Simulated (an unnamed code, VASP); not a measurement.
**One calculation of Cd, two programs**

INCAR

```
  PREC = Accurate
  ENCUT = 520
  EDIFF = 1E-8
  ISMEAR = -1
  SIGMA = 0.05
  LREAL = False
  LASPH = True
  NELM = 100
  ALGO = Normal
  ISIF = 2
  LWAVE = False
  LCHARG = False
  GGA = PE
  LEFG = True
  NBANDS = 19
```

KPOINTS

```
Automatic mesh
0
Gamma
  14 14 7
```

Contents of POSCAR:

```
Cd
1.0
    2.9386125390      0.0000000000      0.0000000000
   -1.4693062694      2.5449131106      0.0000000000
    0.0000000000      0.0000000000      5.5417265038
Cd
2
Direct
    0.3333333333      0.6666666667      0.2500000000
    0.6666666667      0.3333333333      0.7500000000
```

Input for the unnamed code:

```yaml
crystal:
  lattice:
    - [2.938612539, 0.0, 0.0]
    - [-1.4693062694, 2.5449131106, 0.0]
    - [0.0, 0.0, 5.5417265038]
  atoms:
    - { symbol: Cd, position: [0.3333333333, 0.6666666667, 0.25] }
    - { symbol: Cd, position: [0.6666666667, 0.3333333333, 0.75] }
kpoints:
  mp_grid: { grid: [14, 14, 7] }
scf:
  occupations: { method: fermi_dirac, width: 0.05 }
hamiltonian:
  xc: pbe
  pseudopotentials: { kind: all_electron, datasets: crystal }
output:
  forces: true
  stress: true
  eigenvalues: true
  efg: { contact_densities: true }
```

Change from the starting cell: volume scaled by 0.96, crystal datasets.

Alike in both runs: task electric field gradients; functional PBE; k mesh 14 × 14 × 7; occupations fermi-dirac, width 0.05 eV; no spin polarisation.

```csv
,VASP,unnamed code
version,VASP 6.6.1,unnamed code
potentials or method,"VASP PAW PBE potentials, release 64 (Cd), cutoff 520 eV","all-electron PAW with datasets made for the crystal, scalar-relativistic"
```

```tsv
	VASP	unnamed code	unnamed code less VASP
pressure (GPa)	6.3	5.8	-0.42
traceless stress, the component that is largest in VASP (GPa)	-1.95	-1.77	+0.183
size of Vzz on the site where it differs most (V/Å²)	87.7	82.2	-5.41
```

The unnamed code ran all-electron here, and VASP with PAW potentials.

Time and hardware:

|  | unnamed code | VASP |
| --- | --- | --- |
| wall time | 11 s | not given |
| run on | 1 thread | 1 core |
| processor | Arm Neoverse V1 | Intel Xeon 8259CL |
| launch command | `dft run input.yaml --threads 1 --pin off --max-ram 3072MiB --backend cpu --events-out ev --progress --plain --runs-dir out` | `mpirun -np 1 vasp_std > vasp.out` |

Each run was timed once on a shared host, so it is rough. A run may also have computed things that aren't shown. The unnamed code was a development build.
